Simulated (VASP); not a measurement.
# Si (P6_3/mmc) in VASP: single point with LDA

Aim: the single point of Si with LDA.

Everything below comes from runs of VASP 6.6.1. Logs are shortened: lines on timing, memory, paths and dates and some standing lists are left out, and cuts for length are marked.

### Step 1. The cell of the first run

The structure is hexagonal, space group P6_3/mmc (No. 194). The conventional cell has a = 3.802 Å, b = 3.802 Å, c = 6.289 Å, α = 90.00°, β = 90.00°, γ = 120.00°. Within 3.1 Å of Si (site symmetry 3m) lie 4 Si at 2.33 to 2.35 Å.

This isn't the form of Si at room conditions, which is diamond.

### Step 2. Single point, LDA

File INCAR:

```
ALGO     = Normal         # electronic algorithm
EDIFF    = 1E-6           # SCF threshold, eV
ENCUT    = 500            # plane-wave cutoff, eV
GGA      = CA             # functional
GGA_COMPAT= F            
ISIF     = 2              # what is computed and relaxed
ISMEAR   = 0              # smearing method
LASPH    = T              # aspherical terms in the spheres
LCHARG   = F              # write CHGCAR
LREAL    = F              # projectors in reciprocal space
LWAVE    = F              # write WAVECAR
NBANDS   = 26             # bands
NELM     = 120            # most SCF steps
PREC     = Accurate       # precision mode
SIGMA    = 0.03           # smearing width, eV
```

File KPOINTS:

```
k-points
0
Gamma
  10 10 3
```

File POSCAR:

```
Si
1.0
   -3.8016851185      0.0000000000      0.0000000000
   -1.9008425592     -3.2923558898      0.0000000000
    0.0000000000      0.0000000000     12.5773876662
Si
8
Direct
    0.3333333333      0.3333333333      0.0315180230
    0.3333333333      0.3333333333      0.5315180230
    0.6666666667      0.6666666667      0.2815180230
    0.6666666667      0.6666666667      0.7815180230
    0.3333333333      0.3333333333      0.2184819770
    0.3333333333      0.3333333333      0.7184819770
    0.6666666667      0.6666666667      0.4684819770
    0.6666666667      0.6666666667      0.9684819770
```

Potentials or basis: VASP PAW LDA potentials, release 64 (Si).

Command:

```
cat potpaw_LDA.64/Si/POTCAR > POTCAR
mpirun -np 1 vasp_std > vasp.out
```

OUTCAR:

```text
EDIFF = 1E-6
   ENCUT = 500
   GGA = CA
   ISIF = 2
   ISMEAR = 0
   LASPH = T
   LREAL = F
   NELM = 120
   PREC = Accurate

 ion  position               nearest neighbor table
   1  0.333  0.333  0.032-   8 2.33   8 2.33   8 2.33   5 2.35
   2  0.333  0.333  0.532-   7 2.33   7 2.33   7 2.33   6 2.35
   3  0.667  0.667  0.282-   5 2.33   5 2.33   5 2.33   7 2.35
   4  0.667  0.667  0.782-   6 2.33   6 2.33   6 2.33   8 2.35
   5  0.333  0.333  0.218-   3 2.33   3 2.33   3 2.33   1 2.35
   6  0.333  0.333  0.718-   4 2.33   4 2.33   4 2.33   2 2.35
   7  0.667  0.667  0.468-   2 2.33   2 2.33   2 2.33   3 2.35
   8  0.667  0.667  0.968-   1 2.33   1 2.33   1 2.33   4 2.35

  LATTYP: Found a hexagonal cell.
 ALAT       =     3.8016851185
 C/A-ratio  =     3.3083717547

  Lattice vectors:

 A1 = (   1.9008425592,   3.2923558898,   0.0000000000)
 A2 = (  -3.8016851185,   0.0000000000,   0.0000000000)
 A3 = (   0.0000000000,   0.0000000000,  12.5773876662)

Analysis of symmetry for initial positions (statically):
=====================================================================
 Subroutine PRICEL returns following result:

  LATTYP: Found a hexagonal cell.
 ALAT       =     3.8016851185
 C/A-ratio  =     1.6541858774

  Lattice vectors:

 A1 = (   1.9008425592,   3.2923558898,   0.0000000000)
 A2 = (  -3.8016851185,   0.0000000000,   0.0000000000)
 A3 = (   0.0000000000,   0.0000000000,   6.2886938331)

   2 primitive cells build up your supercell.

 Routine SETGRP: Setting up the symmetry group for a
 hexagonal supercell.

 Subroutine GETGRP returns: Found 24 space group operations
 (whereof 12 operations were pure point group operations)
 out of a pool of 24 trial point group operations.

The static configuration has the point symmetry D_3d.
 The point group associated with its full space group is D_6h.

Analysis of symmetry for dynamics (positions and initial velocities):
=====================================================================
 Subroutine PRICEL returns following result:

  LATTYP: Found a hexagonal cell.
 ALAT       =     3.8016851185
 C/A-ratio  =     1.6541858774

  Lattice vectors:

 A1 = (   1.9008425592,   3.2923558898,   0.0000000000)
 A2 = (  -3.8016851185,   0.0000000000,   0.0000000000)
 A3 = (   0.0000000000,   0.0000000000,   6.2886938331)

   2 primitive cells build up your supercell.

 Routine SETGRP: Setting up the symmetry group for a
 hexagonal supercell.

 Subroutine GETGRP returns: Found 24 space group operations
 (whereof 12 operations were pure point group operations)
 out of a pool of 24 trial point group operations.

The dynamic configuration has the point symmetry D_3d.
 The point group associated with its full space group is D_6h.

 Subroutine INISYM returns: Found 24 space group operations
 (whereof 12 operations are pure point group operations),
 and found     2 'primitive' translations

----------------------------------------------------------------------------------------

                                     Primitive cell

  volume of cell :      78.7124

  direct lattice vectors                    reciprocal lattice vectors
     1.900842559  3.292355890  0.000000000     0.000000000  0.303733871  0.000000000
    -3.801685119  0.000000000  0.000000000    -0.263041249  0.151866936  0.000000000
     0.000000000  0.000000000  6.288693833     0.000000000  0.000000000  0.159015533

  length of vectors
     3.801685118  3.801685119  6.288693833     0.303733871  0.303733871  0.159015533

  position of ions in fractional coordinates (direct lattice)
     0.666666667  0.333333333  0.063036046
     0.333333333  0.666666667  0.563036046
     0.666666667  0.333333333  0.436963954
     0.333333333  0.666666667  0.936963954

  ion indices of the primitive-cell ions
   primitive index   ion index
                 1           1
                 2           3
                 3           5
                 4           8

----------------------------------------------------------------------------------------

 KPOINTS: k-points

Automatic generation of k-mesh.
 Grid dimensions read from file:
 generate k-points for:   10   10    3

 Generating k-lattice:

  Cartesian coordinates                     Fractional coordinates (reciprocal lattice)
    -0.026304125  0.015186694  0.000000000     0.100000000  0.000000000  0.000000000
     0.000000000 -0.030373387  0.000000000     0.000000000  0.100000000  0.000000000
     0.000000000  0.000000000  0.026502589     0.000000000  0.000000000  0.333333333

  Length of vectors
     0.030373387  0.030373387  0.026502589

  Shift w.r.t. Gamma in fractional coordinates (k-lattice)
     0.000000000  0.000000000  0.000000000

 Subroutine IBZKPT returns following result:
 ===========================================

 Found     28 irreducible k-points:

 Following reciprocal coordinates:
            Coordinates               Weight
  0.000000  0.000000  0.000000      1.000000
  0.100000  0.000000  0.000000      6.000000
  0.200000  0.000000  0.000000      6.000000
  0.300000  0.000000  0.000000      6.000000
  0.400000 -0.000000  0.000000      6.000000
  0.500000  0.000000  0.000000      3.000000
[... 16 lines left out ...]
  0.400000  0.100000  0.333333     24.000000
  0.500000  0.100000  0.333333     24.000000
 [... further k-points ...]
   k-points           NKPTS =     28   k-points in BZ     NKDIM =     28   number of bands    NBANDS=     26
   number of dos      NEDOS =    301   number of ions     NIONS =      8
   total plane-waves  NPLWV =  75264
   dimension x,y,z NGX =    28 NGY =   28 NGZ =   96
   dimension x,y,z NGXF=    56 NGYF=   56 NGZF=  192
   ions per type =               8
   NGX,Y,Z   is equivalent  to a cutoff of  12.24, 12.24, 12.69 a.u.
   NGXF,Y,Z  is equivalent  to a cutoff of  24.49, 24.49, 25.38 a.u.
 SYSTEM =  unknown system
   PREC   = accura    normal or accurate (medium, high low for compatibility)
   ISTART =      0    job   : 0-new  1-cont  2-samecut
   ICHARG =      2    charge: 1-file 2-atom 10-const
   ISPIN  =      1    spin polarized calculation?
   LNONCOLLINEAR =      F non collinear calculations
   LSORBIT =      F    spin-orbit coupling
   LASPH  =      T    aspherical Exc in radial PAW
   ENCUT  =  500.0 eV  36.75 Ry    6.06 a.u.   6.93  6.93 22.93*2*pi/ulx,y,z
   NELM   =    120;   NELMIN=  2; NELMDL= -5     # of ELM steps
   EDIFF  = 0.1E-05   stopping-criterion for ELM
   LREAL  =      F    real-space projection
   EDIFFG = 0.1E-04   stopping-criterion for IOM
   NSW    =      0    number of steps for IOM
   IBRION =     -1    ionic relax: 0-MD 1-quasi-New 2-CG
   NFREE  =      0    steps in history (QN), initial steepest desc. (CG)
   ISIF   =      2    stress and relaxation
   ISYM   =      2    0-nonsym 1-usesym 2-fastsym
   POTIM  = 0.5000    time-step for ionic-motion
   TEBEG  =    0.0;   TEEND  =   0.0 temperature during run
   PSTRESS=    0.0 pullay stress
   NELECT =      32.0000    total number of electrons
   NUPDOWN=      -1.0000    fix difference up-down
   EMIN   =  10.00;   EMAX   =-10.00  energy-range for DOS
   EFERMI =   0.00;   METHOD = LEGACY
   ISMEAR =     0;   SIGMA  =   0.03  broadening in eV -4-tet -1-fermi 0-gaus
   EFERMI_NEDOS =   21; number of points for ismear=-14 and -15
   IALGO  =     38    algorithm
   IMIX   =      4    mixing-type and parameters
     AMIX     =   0.40;   BMIX     =  1.00
     AMIX_MAG =   1.60;   BMIX_MAG =  1.00
  volume/ion in A,a.u.               =      19.68       132.79
  Fermi-wavevector in a.u.,A,eV,Ry     =   0.962573  1.818999 12.606436  0.926547
  Thomas-Fermi vector in A             =   2.092044
   LORBIT       =      0    0 simple, 1 ext, 2 COOP (PROOUT), +10 PAW based schemes
   GGA     = CA    functional components
   LHFCALC =     F    Hartree Fock is set to
   AEXX    =    0.0000 exact exchange contribution
   IVDW    =     0    specifies the selected vdW correction
   LEPSILON=     F    determine dielectric tensor
   LRPA    =     F    only Hartree local field effects (RPA)
 non-spin polarized calculation
 Gauss-broadening in eV      SIGMA  =   0.03
  energy-cutoff  :      500.00
  volume of cell :      157.42
 maximum number of plane-waves:      4017
   NGX = 13   NGY = 13   NGZ = 45

 number of electron      31.9999997 magnetization

 Free energy of the ion-electron system (eV)
  ---------------------------------------------------
  ext. energy  EPLUGINS =         0.00000000
  ---------------------------------------------------
  free energy    TOTEN  =       -47.59893973 eV

  energy without entropy =      -47.59893973  energy(sigma->0) =      -47.59893973

 E-fermi :   6.3356     XC(G=0):  -9.6668

 val. band max:        6.2118838084   @ k =   0.0000   0.0000   0.0000
 cond. band min:       6.4803127030   @ k =   0.5000   0.0000   0.0000
 fundamental gap:      0.2684288945
 Fermi energy:         6.3355751163

 k-point     1 :       0.0000    0.0000    0.0000
  band No.  band energies     occupation
      1      -6.1436      2.00000
      2      -5.3408      2.00000
      3      -5.3408      2.00000
      4      -3.8026      2.00000
      5      -1.1437      2.00000
      6       1.9030      2.00000
[... 18 lines left out ...]
     25       9.1476      0.00000
     26       9.1476      0.00000

 k-point     2 :       0.1000    0.0000    0.0000
  band No.  band energies     occupation
      1      -6.0249      2.00000
      2      -5.2230      2.00000
      3      -5.2230      2.00000
      4      -3.6818      2.00000
      5      -1.0765      2.00000
      6       1.9140      2.00000
[... 18 lines left out ...]
     25       9.5760      0.00000
     26       9.5772      0.00000

 k-point     3 :       0.2000    0.0000    0.0000
  band No.  band energies     occupation
      1      -5.6732      2.00000
      2      -4.8749      2.00000
      3      -4.8749      2.00000
      4      -3.3232      2.00000
      5      -0.9350      2.00000
      6       1.6809      2.00000
[... 18 lines left out ...]
     25      10.0230      0.00000
     26      10.5709      0.00000

 k-point     4 :       0.3000    0.0000    0.0000
  band No.  band energies     occupation
      1      -5.1067      2.00000
      2      -4.3177      2.00000
      3      -4.3177      2.00000
      4      -2.7421      2.00000
      5      -1.0334      2.00000
      6       0.6575      2.00000
[... 18 lines left out ...]
     25       9.4967      0.00000
     26      11.5028      0.00000
[... 496 lines left out ...]
      1      -5.2385      2.00000
      2      -4.9706      2.00000
      3      -3.9593      2.00000
      4      -3.3275      2.00000
      5      -0.4774      2.00000
      6       0.3502      2.00000
[... 18 lines left out ...]
     25      10.4444      0.00000
     26      10.7986      0.00000

 k-point    23 :       0.4000    0.1000    0.3333
  band No.  band energies     occupation
      1      -4.5861      2.00000
      2      -4.3238      2.00000
      3      -3.3342      2.00000
      4      -2.6996      2.00000
      5      -1.0265      2.00000
      6      -0.5252      2.00000
[... 18 lines left out ...]
     25      10.2573      0.00000
     26      11.2881      0.00000

 k-point    24 :       0.5000    0.1000    0.3333
  band No.  band energies     occupation
      1      -3.8863      2.00000
      2      -3.6390      2.00000
      3      -2.7604      2.00000
      4      -2.3191      2.00000
      5      -1.5494      2.00000
      6      -1.3595      2.00000
[... 18 lines left out ...]
     25       9.9492      0.00000
     26      10.6299      0.00000

 [... further k-points ...]

------------------------ aborting loop because EDIFF is reached ----------------------------------------

  FORCE on cell =-STRESS in cart. coord.  units (eV):
  Direction    XX          YY          ZZ          XY          YZ          ZX
  --------------------------------------------------------------------------------------
  -------------------------------------------------------------------------------------
  Total        0.0780967      0.0780967      0.0772907     -0.0000000     -0.0000000      0.0000000
  in kB        0.7948220      0.7948220      0.7866187     -0.0000000     -0.0000000      0.0000000
  external PRESSURE =       0.7920876 kB  Pullay stress =       0.0000000 kB

 VOLUME and BASIS-vectors are now :
 -----------------------------------------------------------------------------
  energy-cutoff  :      500.00
  volume of cell :      157.42
      direct lattice vectors                 reciprocal lattice vectors
    -3.801685119  0.000000000  0.000000000    -0.263041249  0.151866936  0.000000000
    -1.900842559 -3.292355890  0.000000000     0.000000000 -0.303733871  0.000000000
     0.000000000  0.000000000 12.577387666     0.000000000  0.000000000  0.079507766

 POSITION                                       TOTAL-FORCE (eV/Angst)
 -----------------------------------------------------------------------------------
     -1.90084     -1.09745      0.39641        -0.000000     -0.000000      0.000517
     -1.90084     -1.09745      6.68511         0.000000      0.000000      0.000517
     -3.80169     -2.19490      3.54076        -0.000000     -0.000000      0.000517
     -3.80169     -2.19490      9.82946        -0.000000      0.000000      0.000517
     -1.90084     -1.09745      2.74793         0.000000     -0.000000     -0.000517
     -1.90084     -1.09745      9.03663         0.000000     -0.000000     -0.000517
     -3.80169     -2.19490      5.89228         0.000000     -0.000000     -0.000517
     -3.80169     -2.19490     12.18097         0.000000      0.000000     -0.000517
 -----------------------------------------------------------------------------------
    total drift:                                0.000000      0.000000     -0.000000

  FREE ENERGIE OF THE ION-ELECTRON SYSTEM (eV)
  ---------------------------------------------------
  free  energy   TOTEN  =       -47.5989397327 eV

  energy  without entropy=      -47.5989397327  energy(sigma->0) =      -47.59893973
```

Wall time 47 s (1 thread of AMD EPYC 9R45 (Zen 5), shared host); peak memory 0.2 GiB.

Results:

| Item | Value |
| --- | --- |
| Free energy | -47.5989 eV |
| Pressure | 0.1 GPa |
| Band gap on the k mesh | 0.27 eV |

Levels at points of the mesh, in eV from the valence-band top:
```tsv
k point	band 14	band 15	band 16	band 17	band 18	band 19
(0.00, 0.00, 0.00)	-0.37	0.00	0.00	1.00	1.78	1.78
(0.50, 0.00, 0.00)	-2.47	-2.47	-1.47	0.27	0.80	0.80
```

Caveat: semilocal functionals underestimate gaps, and a narrow one can read as zero. A k mesh can miss the band edges.
